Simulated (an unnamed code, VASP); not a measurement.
**Two plane-wave programs on B**

File INCAR:

```
SYSTEM = B
PREC     = Accurate       ! precision mode
ENCUT    = 600            ! plane-wave cutoff, eV
EDIFF    = 1E-6           ! SCF threshold, eV
ISMEAR   = -1             ! smearing method
SIGMA    = 0.08           ! smearing width, eV
LREAL    = .False.        ! projectors in reciprocal space
LASPH    = .True.         ! aspherical terms in the spheres
NELM     = 60             ! most SCF steps
ALGO     = Normal         ! electronic algorithm
ISIF     = 3              ! what is computed and relaxed
LWAVE    = .False.        ! write WAVECAR
LCHARG   = .False.        ! write CHGCAR
GGA      = PE             ! functional
IBRION   = 2              ! ionic algorithm
NSW      = 100            ! ionic steps
EDIFFG   = -0.005         ! ionic threshold
```

File KPOINTS:

```
Automatic mesh
0
Gamma
  18 18 18
  0 0 0
```

The input POSCAR:

```
B
1.0
   -1.4062500000      1.4062500000      1.4062500000
    1.4062500000     -1.4062500000      1.4062500000
    1.4062500000      1.4062500000     -1.4062500000
B
1
Direct
    0.0000000000      0.0000000000      0.0000000000
```

Input for the unnamed code:

```yaml
crystal:
  lattice:
    - [-1.40625, 1.40625, 1.40625]
    - [1.40625, -1.40625, 1.40625]
    - [1.40625, 1.40625, -1.40625]
  atoms:
    - { symbol: B, position: [0.0, 0.0, 0.0] }
kpoints:
  mp_grid: { grid: [18, 18, 18] }
scf:
  occupations: { method: fermi_dirac, width: 0.08 }
hamiltonian:
  xc: pbe
  pseudopotentials: { kind: paw }
output:
  forces: true
  stress: true
relax:
  f_tol: 0.005
  max_steps: 80
  cell: {}
```

Alike in both runs: task relaxation of cell and atoms; functional PBE; k mesh 18 × 18 × 18; occupations fermi-dirac, width 0.08 eV; no spin polarisation.

|  | VASP | unnamed code |
| --- | --- | --- |
| version | VASP 6.6.1 | unnamed code |
| potentials or method | VASP PAW PBE potentials, release 64 (B) | PAW with the unnamed code's default frozen-core files, scalar-relativistic |
| plane-wave cutoff (eV) | 600 | 420 |
| valence electrons in the cell | 3 | 3 |

|  | VASP | unnamed code | unnamed code less VASP |
| --- | --- | --- | --- |
| relaxed volume (Å³/atom) | 6.14 | 6.14 | +0.002 |
| relaxed cell length with the largest relative difference (Å) | 1.998 | 1.998 | +0.0002 |

Noted on VASP's run: the volume moved by over 15 %.

Run times:

- unnamed code: 7.4 s of wall time on 1 thread of an AMD EPYC 7R43 (Zen 3), started by `dft run input.yaml --threads 1 --pin off --max-ram 2048MiB --backend cpu --events-out ev --progress --plain --runs-dir out`.

Each time is that of a single run on a shared host, so it is rough. The unnamed code's time covers its whole relaxation, of 10 steps. The unnamed code was a development build. These times show the scale of the cost.
